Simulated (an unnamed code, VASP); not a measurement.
One calculation of Pd, two programs

Contents of INCAR:

```
SYSTEM = Pd
ALGO = Normal
EDIFF = 1E-6
EDIFFG = -0.005
ENCUT = 600
GGA = PE
IBRION = 2
ISIF = 3
ISMEAR = -1
LASPH = .True.
LCHARG = .False.
LREAL = .False.
LWAVE = .False.
NELM = 80
NSW = 100
PREC = Accurate
SIGMA = 0.08
```

The input KPOINTS:

```
k-points
0
Gamma
  15 15 8
  0 0 0
```

The input POSCAR:

```
Pd
1.0
    2.5760488594      0.0000000000      0.0000000000
   -1.2880244297      2.2309237537      0.0000000000
    0.0000000000      0.0000000000      4.1731991523
Pd
2
Direct
    0.3333333333      0.6666666667      0.2500000000
    0.6666666667      0.3333333333      0.7500000000
```

Input for the unnamed code:

```yaml
crystal:
  lattice:
    - [2.5760488594, 0.0, 0.0]
    - [-1.2880244297, 2.2309237537, 0.0]
    - [0.0, 0.0, 4.1731991523]
  atoms:
    - { symbol: Pd, position: [0.3333333333, 0.6666666667, 0.25] }
    - { symbol: Pd, position: [0.6666666667, 0.3333333333, 0.75] }
kpoints:
  mp_grid: { grid: [15, 15, 8] }
scf:
  occupations: { method: fermi_dirac, width: 0.08 }
hamiltonian:
  xc: pbe
  pseudopotentials: { kind: paw, paw: { folder: soft_1 } }
output:
  forces: true
  stress: true
relax:
  f_tol: 0.005
  max_steps: 80
  cell: {}
```

Alike in both runs: task relaxation of cell and atoms; functional PBE; k mesh 15 × 15 × 8; occupations fermi-dirac, width 0.08 eV; no spin polarisation.

|  | VASP | unnamed code |
| --- | --- | --- |
| version | VASP 6.6.1 | unnamed code |
| potentials or method | VASP PAW PBE potentials, release 64 (Pd) | PAW with the unnamed code's earlier generated frozen-core files (soft_1), scalar-relativistic |
| plane-wave cutoff (eV) | 600 | 420 |
| valence electrons in the cell | 20 | 36 |

The unnamed code gave:

* relaxed volume (Å³/atom): 15.41
* relaxed cell length with the largest relative difference (Å): 4.626

Q: What did VASP give for the same quantities?

A: Relaxed volume (Å³/atom): 15.39; relaxed cell length with the largest relative difference (Å): 4.623.

VASP's potentials hold 20 valence electrons a cell and the unnamed code's 36, so a difference there can come from the potentials and not from the codes.

Noted on VASP's run: the volume moved by over 15 %.

Run times:

|  | unnamed code | VASP |
| --- | --- | --- |
| wall time | 26 s | not given |
| run on | 1 thread | 1 core |
| processor | Arm Neoverse V2 | AMD EPYC 7R43 (Zen 3) |
| launch command | `dft run input.yaml --threads 1 --pin off --max-ram 2048MiB --backend cpu --events-out ev --progress --plain --runs-dir out` | `mpirun -np 1 vasp_std > vasp.out` |

Each run was timed once on a shared host, so it is rough. The unnamed code's time covers its whole relaxation, of 11 steps. The unnamed code was a development build.
